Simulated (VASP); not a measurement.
# Al3Zn2SiHO8 (a cell with a defect) in VASP: a series of runs

The runs below take Al3Zn2SiHO8 (a cell with a defect) through single point, with PBEsol.

All numbers are computed with VASP 6.6.1; they aren't measurements. Logs are shortened: lines on timing, memory, paths and dates and some standing lists are left out, and cuts for length are marked.

## Step 1: The cell of the first run

The cell holds a defect, 15 atoms: a = 5.721 Å, b = 5.721 Å, c = 5.721 Å, α = 60.00°, β = 60.00°, γ = 60.00°.

## Step 2: Single point, PBEsol

INCAR

```
SYSTEM = Al3Zn2SiHO8
PREC = Accurate
ENCUT = 520
EDIFF = 1E-6
ISMEAR = -1
SIGMA = 0.05
LREAL = .FALSE.
LASPH = .TRUE.
NELM = 120
ALGO = Normal
ISIF = 2
LWAVE = .FALSE.
LCHARG = .FALSE.
GGA = PS
NBANDS = 56
GGA_COMPAT = .FALSE.
```

KPOINTS

```
regular mesh
0
G
  1 1 2
  0 0 0
```

POSCAR

```
Al3Zn2SiHO8
1.0
    0.0000000000      4.0454030000      4.0454030000
    4.0454030000      0.0000000000      4.0454030000
    4.0454030000      4.0454030000      0.0000000000
Zn Si Al O H
2 1 3 8 1
Direct
    0.1154560000      0.1301500000      0.1309900000
    0.8739430000      0.8717050000      0.8747760000
    0.5097740000      0.5018610000      0.4919670000
    0.5046090000      0.4876640000      0.9900900000
    0.5049200000      0.9926820000      0.5017850000
    0.9898240000      0.5126620000      0.4924340000
    0.2700070000      0.2543620000      0.2610110000
    0.2733310000      0.2649180000      0.7040230000
    0.2698610000      0.7204160000      0.2559440000
    0.7190030000      0.2771930000      0.2580310000
    0.7344700000      0.7426270000      0.2819770000
    0.7326040000      0.7274530000      0.7389300000
    0.7267110000      0.2968630000      0.7461970000
    0.2970430000      0.7384120000      0.7361990000
    0.0882530000      0.1391680000      0.3801330000
```

Potentials or basis: VASP PAW PBE potentials, release 64 (Zn, Si, Al, O, H).

Started as:

```console
$ cat potpaw_PBE.64/Zn/POTCAR potpaw_PBE.64/Si/POTCAR potpaw_PBE.64/Al/POTCAR potpaw_PBE.64/O/POTCAR potpaw_PBE.64/H/POTCAR > POTCAR
$ mpirun -np 1 vasp_std > vasp.out
```

OUTCAR:

```text
SYSTEM = Al3Zn2SiHO8
   PREC = Accurate
   ENCUT = 520
   EDIFF = 1E-6
   ISMEAR = -1
   LREAL = .FALSE.
   LASPH = .TRUE.
   NELM = 120
   ISIF = 2
   GGA = PS

 ion  position               nearest neighbor table
   1  0.115  0.130  0.131-  15 1.38  10 1.85   7 1.91   9 1.92   8 2.00
   2  0.874  0.872  0.875-  11 1.90  12 1.97  14 1.98  13 1.99
   3  0.510  0.502  0.492-  10 1.86  11 1.89  13 1.92   8 1.92   9 1.93  14 1.95   6 2.78   4 2.80
                             5 2.82   5 2.90   4 2.93   6 2.94
   4  0.505  0.488  0.990-  13 1.77  14 1.87  12 1.90   7 1.90  10 1.97   9 2.02   3 2.80   6 2.81
                             5 2.84   5 2.88   6 2.91   3 2.93
   5  0.505  0.993  0.502-  14 1.87  12 1.89  11 1.90   7 1.93   8 1.93  10 2.03   6 2.76   3 2.82
                             4 2.84   4 2.88   3 2.90   6 2.96
   6  0.990  0.513  0.492-  12 1.87  11 1.89  13 1.94   9 1.98   7 1.99   8 2.01   5 2.76   3 2.78
                             4 2.81   4 2.91   3 2.94   5 2.96
   7  0.270  0.254  0.261-  15 1.23   4 1.90   1 1.91   5 1.93   6 1.99
   8  0.273  0.265  0.704-   3 1.92   5 1.93   1 2.00   6 2.01
   9  0.270  0.720  0.256-   1 1.92   3 1.93   6 1.98   4 2.02
  10  0.719  0.277  0.258-   1 1.85   3 1.86   4 1.97   5 2.03
  11  0.734  0.743  0.282-   3 1.89   6 1.89   2 1.90   5 1.90
  12  0.733  0.727  0.739-   6 1.87   5 1.89   4 1.90   2 1.97
  13  0.727  0.297  0.746-   4 1.77   3 1.92   6 1.94   2 1.99
  14  0.297  0.738  0.736-   5 1.87   4 1.87   3 1.95   2 1.98
  15  0.088  0.139  0.380-   7 1.23   1 1.38

  LATTYP: Found a face centered cubic cell.
 ALAT       =     8.0908060000

  Lattice vectors:

 A1 = (   0.0000000000,   4.0454030000,   4.0454030000)
 A2 = (   4.0454030000,   0.0000000000,   4.0454030000)
 A3 = (   4.0454030000,   4.0454030000,   0.0000000000)

Analysis of symmetry for initial positions (statically):
=====================================================================
 Subroutine PRICEL returns:
 Original cell was already a primitive cell.

 Routine SETGRP: Setting up the symmetry group for a
 face centered cubic supercell.

 Subroutine GETGRP returns: Found  1 space group operations
 (whereof  1 operations were pure point group operations)
 out of a pool of 48 trial point group operations.

The static configuration has the point symmetry C_1 .

Analysis of symmetry for dynamics (positions and initial velocities):
=====================================================================
 Subroutine PRICEL returns:
 Original cell was already a primitive cell.

 Routine SETGRP: Setting up the symmetry group for a
 face centered cubic supercell.

 Subroutine GETGRP returns: Found  1 space group operations
 (whereof  1 operations were pure point group operations)
 out of a pool of 48 trial point group operations.

The dynamic configuration has the point symmetry C_1 .

 Subroutine INISYM returns: Found  1 space group operations
 (whereof  1 operations are pure point group operations),
 and found     1 'primitive' translations

----------------------------------------------------------------------------------------

                                     Primitive cell

  volume of cell :     132.4083

  direct lattice vectors                    reciprocal lattice vectors
     0.000000000  4.045403000  4.045403000    -0.123597080  0.123597080  0.123597080
     4.045403000  0.000000000  4.045403000     0.123597080 -0.123597080  0.123597080
     4.045403000  4.045403000  0.000000000     0.123597080  0.123597080 -0.123597080

  length of vectors
     5.721063788  5.721063788  5.721063788     0.214076423  0.214076423  0.214076423

  position of ions in fractional coordinates (direct lattice)
     0.115456000  0.130150000  0.130990000
     0.873943000  0.871705000  0.874776000
     0.509774000  0.501861000  0.491967000
     0.504609000  0.487664000  0.990090000
     0.504920000  0.992682000  0.501785000
     0.989824000  0.512662000  0.492434000
     0.270007000  0.254362000  0.261011000
     0.273331000  0.264918000  0.704023000
     0.269861000  0.720416000  0.255944000
     0.719003000  0.277193000  0.258031000
     0.734470000  0.742627000  0.281977000
     0.732604000  0.727453000  0.738930000
     0.726711000  0.296863000  0.746197000
     0.297043000  0.738412000  0.736199000
     0.088253000  0.139168000  0.380133000

  ion indices of the primitive-cell ions
   primitive index   ion index
                 1           1
                 2           2
                 3           3
                 4           4
                 5           5
                 6           6
                 7           7
                 8           8
                 9           9
                10          10
                11          11
                12          12
                13          13
                14          14
                15          15

----------------------------------------------------------------------------------------

 KPOINTS: regular mesh

Automatic generation of k-mesh.
 Grid dimensions read from file:
 generate k-points for:    1    1    2

 Generating k-lattice:

  Cartesian coordinates                     Fractional coordinates (reciprocal lattice)
    -0.123597080  0.123597080  0.123597080     1.000000000  0.000000000  0.000000000
     0.123597080 -0.123597080  0.123597080     0.000000000  1.000000000  0.000000000
     0.061798540  0.061798540 -0.061798540     0.000000000  0.000000000  0.500000000

  Length of vectors
     0.214076423  0.214076423  0.107038211

  Shift w.r.t. Gamma in fractional coordinates (k-lattice)
     0.000000000  0.000000000  0.000000000

 -----------------------------------------------------------------------------
|                                                                             |
|           W    W    AA    RRRRR   N    N  II  N    N   GGGG   !!!           |
|           W    W   A  A   R    R  NN   N  II  NN   N  G    G  !!!           |
|           W    W  A    A  R    R  N N  N  II  N N  N  G       !!!           |
|           W WW W  AAAAAA  RRRRR   N  N N  II  N  N N  G  GGG   !            |
|           WW  WW  A    A  R   R   N   NN  II  N   NN  G    G                |
|           W    W  A    A  R    R  N    N  II  N    N   GGGG   !!!           |
|                                                                             |
|     Your reciprocal lattice and k-lattice belong to different lattice       |
|     classes:                                                                |
|                                                                             |
|        The reciprocal lattice is body-centered cubic,                       |
|        whereas your k-lattice is rhombohedral (trigonal).                   |
|                                                                             |
|     Results are often still useful ...                                      |
|                                                                             |
 -----------------------------------------------------------------------------

 WARNING: IBZKPT: internal override: KBLOWUP is changed to .FALSE.
      ... skipping the blow-up phase ...

 Subroutine IBZKPT returns following result:
 ===========================================

 Found      2 irreducible k-points:

 Following reciprocal coordinates:
            Coordinates               Weight
  0.000000  0.000000  0.000000      1.000000
  0.000000  0.000000  0.500000      1.000000
   k-points           NKPTS =      2   k-points in BZ     NKDIM =      2   number of bands    NBANDS=     56
   number of dos      NEDOS =    301   number of ions     NIONS =     15
   total plane-waves  NPLWV = 110592
   dimension x,y,z NGX =    48 NGY =   48 NGZ =   48
   dimension x,y,z NGXF=    96 NGYF=   96 NGZF=   96
   ions per type =               2   1   3   8   1
   NGX,Y,Z   is equivalent  to a cutoff of  13.95, 13.95, 13.95 a.u.
   NGXF,Y,Z  is equivalent  to a cutoff of  27.90, 27.90, 27.90 a.u.
 SYSTEM =  Al3Zn2SiHO8
   PREC   = accura    normal or accurate (medium, high low for compatibility)
   ISTART =      0    job   : 0-new  1-cont  2-samecut
   ICHARG =      2    charge: 1-file 2-atom 10-const
   ISPIN  =      1    spin polarized calculation?
   LNONCOLLINEAR =      F non collinear calculations
   LSORBIT =      F    spin-orbit coupling
   LASPH  =      T    aspherical Exc in radial PAW
   ENCUT  =  520.0 eV  38.22 Ry    6.18 a.u.  10.64 10.64 10.64*2*pi/ulx,y,z
   NELM   =    120;   NELMIN=  2; NELMDL= -5     # of ELM steps
   EDIFF  = 0.1E-05   stopping-criterion for ELM
   LREAL  =      F    real-space projection
   EDIFFG = 0.1E-04   stopping-criterion for IOM
   NSW    =      0    number of steps for IOM
   IBRION =     -1    ionic relax: 0-MD 1-quasi-New 2-CG
   NFREE  =      0    steps in history (QN), initial steepest desc. (CG)
   ISIF   =      2    stress and relaxation
   ISYM   =      2    0-nonsym 1-usesym 2-fastsym
   POTIM  = 0.5000    time-step for ionic-motion
   TEBEG  =    0.0;   TEEND  =   0.0 temperature during run
   PSTRESS=    0.0 pullay stress
   NELECT =      86.0000    total number of electrons
   NUPDOWN=      -1.0000    fix difference up-down
   EMIN   =  10.00;   EMAX   =-10.00  energy-range for DOS
   EFERMI =   0.00;   METHOD = LEGACY
   ISMEAR =    -1;   SIGMA  =   0.05  broadening in eV -4-tet -1-fermi 0-gaus
   EFERMI_NEDOS =   21; number of points for ismear=-14 and -15
   IALGO  =     38    algorithm
   IMIX   =      4    mixing-type and parameters
     AMIX     =   0.40;   BMIX     =  1.00
     AMIX_MAG =   1.60;   BMIX_MAG =  1.00
  volume/ion in A,a.u.               =       8.83        59.57
  Fermi-wavevector in a.u.,A,eV,Ry     =   1.417759  2.679177 27.348276  2.010042
  Thomas-Fermi vector in A             =   2.538956
   LORBIT       =      0    0 simple, 1 ext, 2 COOP (PROOUT), +10 PAW based schemes
   GGA     = PS    functional components
   LHFCALC =     F    Hartree Fock is set to
   AEXX    =    0.0000 exact exchange contribution
   IVDW    =     0    specifies the selected vdW correction
   LEPSILON=     F    determine dielectric tensor
   LRPA    =     F    only Hartree local field effects (RPA)
 non-spin polarized calculation
  energy-cutoff  :      520.00
  volume of cell :      132.41
 maximum number of plane-waves:      3582
 NGX is ok and might be reduce to    42
   NGX = 21   NGY = 21   NGZ = 21

 number of electron      86.0000002 magnetization

 Free energy of the ion-electron system (eV)
  ---------------------------------------------------
  ext. energy  EPLUGINS =         0.00000000
  ---------------------------------------------------
  free energy    TOTEN  =       -92.31848025 eV

  energy without entropy =      -92.30898258  energy(sigma->0) =      -92.31373142

 E-fermi :   9.0864     XC(G=0): -11.8382

 val. band max:        8.8897844498   @ k =   0.0000   0.0000   0.5000
 cond. band min:       9.2830390497   @ k =   0.0000   0.0000   0.0000
 fundamental gap:      0.3932546000
 Fermi energy:         9.0864117497

 k-point     1 :       0.0000    0.0000    0.0000
  band No.  band energies     occupation
      1     -14.9875      2.00000
      2     -13.5424      2.00000
      3     -13.0292      2.00000
      4     -12.8190      2.00000
      5     -12.5282      2.00000
      6     -12.0774      2.00000
[... 47 lines left out ...]
     54      15.2796      0.00000
     55      16.1501      0.00000

 k-point     2 :       0.0000    0.0000    0.5000
  band No.  band energies     occupation
      1     -14.5833      2.00000
      2     -13.8712      2.00000
      3     -13.2008      2.00000
      4     -12.8572      2.00000
      5     -12.4793      2.00000
      6     -12.1840      2.00000
[... 47 lines left out ...]
     54      15.3617      0.00000
     55      15.7497      0.00000
 [bands above 55 left out]

------------------------ aborting loop because EDIFF is reached ----------------------------------------

  FORCE on cell =-STRESS in cart. coord.  units (eV):
  Direction    XX          YY          ZZ          XY          YZ          ZX
  --------------------------------------------------------------------------------------
  -------------------------------------------------------------------------------------
  Total       16.5158395     13.9641515     14.1521252     -4.1771834      8.2259172      4.7065785
  in kB      199.8461861    168.9700613    171.2445952    -50.5450648     99.5358536     56.9508901
  external PRESSURE =     180.0202808 kB  Pullay stress =       0.0000000 kB

 VOLUME and BASIS-vectors are now :
 -----------------------------------------------------------------------------
  energy-cutoff  :      520.00
  volume of cell :      132.41
      direct lattice vectors                 reciprocal lattice vectors
     0.000000000  4.045403000  4.045403000    -0.123597080  0.123597080  0.123597080
     4.045403000  0.000000000  4.045403000     0.123597080 -0.123597080  0.123597080
     4.045403000  4.045403000  0.000000000     0.123597080  0.123597080 -0.123597080

 POSITION                                       TOTAL-FORCE (eV/Angst)
 -----------------------------------------------------------------------------------
      1.05642      0.99697      0.99358        -4.795970     -3.103243      0.445412
      7.06522      7.07427      7.06185        -0.939140     -0.907919      0.659386
      4.02043      4.05245      4.09247        -0.415371     -1.228427     -1.066540
      5.97811      6.04666      4.01414         2.462056      0.703224      0.908966
      6.04572      4.07253      6.05840         1.141628      0.155385      0.787692
      4.06602      5.99633      6.07816         0.080285      1.643259      1.131188
      2.08489      2.14818      2.12128         2.035004      2.359706      4.295926
      3.91976      3.95379      2.17743        -0.179761     -0.553184      1.357544
      3.94977      2.12709      4.00607        -1.627618      2.209630     -1.716598
      2.16520      3.95250      4.03001         2.552349     -2.196884     -2.092224
      4.14494      4.11194      5.97545         0.405333      0.894277     -1.619543
      5.93211      5.95295      5.90652        -0.420214     -0.333718      0.583805
      4.21960      5.95851      4.14077        -1.169899     -1.788415      0.371295
      5.96540      4.17988      4.18883        -1.870301     -0.114081     -0.246590
      2.10078      1.89481      0.92001         2.741619      2.260390     -3.799718
 -----------------------------------------------------------------------------------
    total drift:                               -0.000408     -0.000080      0.000460

  FREE ENERGIE OF THE ION-ELECTRON SYSTEM (eV)
  ---------------------------------------------------
  free  energy   TOTEN  =       -92.3184802526 eV

  energy  without entropy=      -92.3089825816  energy(sigma->0) =      -92.31373142
```

It used 42 s of CPU time on 1 thread of Intel Xeon 8481C, with other jobs on the host.

Results:

* Free energy: -92.3185 eV
* Pressure: 18.0 GPa
* Largest force: 5.730 eV/Å
* Band gap on the k mesh: 0.39 eV

Forces on the atoms (eV/Å):
```
Zn  -4.796 -3.103  0.445
Zn  -0.939 -0.908  0.659
Si  -0.415 -1.228 -1.067
Al   2.462  0.703  0.909
Al   1.142  0.155  0.788
Al   0.080  1.643  1.131
O    2.035  2.360  4.296
O   -0.180 -0.553  1.358
O   -1.628  2.210 -1.717
O    2.552 -2.197 -2.092
O    0.405  0.894 -1.620
O   -0.420 -0.334  0.584
O   -1.170 -1.788  0.371
O   -1.870 -0.114 -0.247
H    2.742  2.260 -3.800
```

Caveat: the k points lie up to 1.29 Å⁻¹ apart, too coarse for converged energies, forces and pressures; semilocal functionals underestimate gaps, and a narrow one can read as zero; the PAW data sets were made with another functional, which shifts forces and pressure a little.

## Step 3: Single point, PBEsol

INCAR

```
SYSTEM = Al3Zn2SiHO8
  ALGO = Normal
  EDIFF = 1E-6
  ENCUT = 520
  GGA = PS
  GGA_COMPAT = .FALSE.
  ISIF = 2
  ISMEAR = -1
  LASPH = .TRUE.
  LCHARG = .FALSE.
  LREAL = .FALSE.
  LWAVE = .FALSE.
  NBANDS = 56
  NELM = 120
  PREC = Accurate
  SIGMA = 0.05
```

KPOINTS

```
k-points
0
G
  3 3 3
  0 0 0
```

POSCAR is that of step 2.

Potentials or basis: VASP PAW PBE potentials, release 64 (Zn, Si, Al, O, H).

Started as:

```console
$ cat potpaw_PBE.64/Zn/POTCAR potpaw_PBE.64/Si/POTCAR potpaw_PBE.64/Al/POTCAR potpaw_PBE.64/O/POTCAR potpaw_PBE.64/H/POTCAR > POTCAR
$ mpirun -np 1 vasp_std > vasp.out
```

It took 1.9 min on 1 thread of Intel Xeon 8481C, shared host; peak memory 0.38 GiB.

Results (log left out):

* Free energy: -94.6421 eV
* Pressure: 14.8 GPa
* Largest force: 6.577 eV/Å
* Band gap on the k mesh: zero (bands 43 and 44 overlap by 0.61 eV)

Forces in eV/Å, atoms in the order of the input:
```
Zn  -4.658 -3.029  0.198
Zn  -1.020 -0.993  0.912
Si  -0.255 -0.989 -1.053
Al   2.497  0.710  0.667
Al   1.130  0.049  0.733
Al  -0.098  1.654  0.955
O    1.595  2.273  5.962
O    0.103 -0.331  0.899
O   -1.720  1.743 -1.536
O    1.888 -2.434 -2.109
O    0.247  0.670 -1.271
O   -0.161 -0.178  0.486
O   -1.183 -1.328  0.244
O   -1.416 -0.021 -0.410
H    3.050  2.203 -4.676
```

Stress tensor (GPa, compression positive):
```
16.56 -0.34  0.91
-0.34 13.58  5.97
 0.91  5.97 14.30
```

Levels at points of the mesh, in eV from the Fermi level:
```
           k point  band 40  band 41  band 42  band 43  band 44  band 45  band 46  band 47
(0.00, 0.00, 0.00)    -5.66    -5.56    -5.52    -2.42    -0.59     0.90     1.54     1.77
```

Caveat: the k points lie up to 0.45 Å⁻¹ apart, too coarse for converged energies and pressures of a metal; the PAW data sets were made with another functional, which shifts forces and pressure a little.
